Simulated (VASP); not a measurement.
A run of VASP 6.6.1 is set up as follows.

Contents of POSCAR:

```
SnSe2
1.0
    3.8110000000      0.0000000000      0.0000000000
   -1.9055000000      3.3004228138      0.0000000000
    0.0000000000      0.0000000000      6.1360000000
Sn Se
1 2
Direct
    0.0000000000      0.0000000000      0.0000000000
    0.3333333333      0.6666666667      0.2490000000
    0.6666666667      0.3333333333      0.7510000000
```

The input INCAR.step1:

```
SYSTEM = SnSe2
ALGO = Normal
EDIFF = 1E-4
ENCUT = 600
GGA = PE
ISMEAR = 0
LASPH = .True.
LCHARG = .False.
LREAL = .False.
LWAVE = .True.
NELM = 80
PREC = Accurate
SIGMA = 0.02
```

INCAR.step2

```
SYSTEM = SnSe2
ALGO = Normal
EDIFF = 1E-6
EDIFFG = -0.005
ENCUT = 600
IBRION = 2
ISIF = 3
ISMEAR = 0
ISTART = 1
LASPH = .True.
LCHARG = .False.
LMIXTAU = .True.
LREAL = .False.
LWAVE = .False.
METAGGA = R2SCAN
NELM = 80
NSW = 100
PREC = Accurate
SIGMA = 0.02
```

File KPOINTS:

```
k-points
0
Gamma
  9 9 6
  0 0 0
```

Potentials or basis: VASP PAW PBE potentials, release 64 (Sn_d, Se).

The run is started by

```bash
$ cat potpaw_PBE.64/Sn_d/POTCAR potpaw_PBE.64/Se/POTCAR > POTCAR
$ cp INCAR.step1 INCAR
$ mpirun -np 1 vasp_std > vasp.out
$ cp INCAR.step2 INCAR
$ mpirun -np 1 vasp_std > vasp.out
```

Q: What does it give for the relaxed volume?

A: 27.86 Å³/atom.

Q: Predict the relaxed cell.

A: a = 3.843 Å, b = 3.843 Å, c = 6.535 Å, α = 90.00°, β = 90.00°, γ = 120.00°.

Q: Predict the band gap on the k mesh.

A: 1.03 eV (least direct gap 1.45 eV).

Q: Estimate the space group after relaxing (to 0.1 Å).

A: P-3m1 (No. 164).

Forces in eV/Å, atoms in the order of the input:
```
Sn   0.000  0.000  0.000
Se   0.000  0.000  0.004
Se   0.000  0.000 -0.004
```

Caveat: the PAW data sets were made with another functional, which shifts forces and pressure a little; spin-orbit coupling is left out, which moves the levels of the heavy elements. A k mesh can miss the band edges.

Timing: the r2SCAN cell relaxation behind this (3 atoms in its input) needed 23 min of wall time on one MPI rank of Intel Xeon 6975P-C (Granite Rapids). The host was shared, so the time is rough.
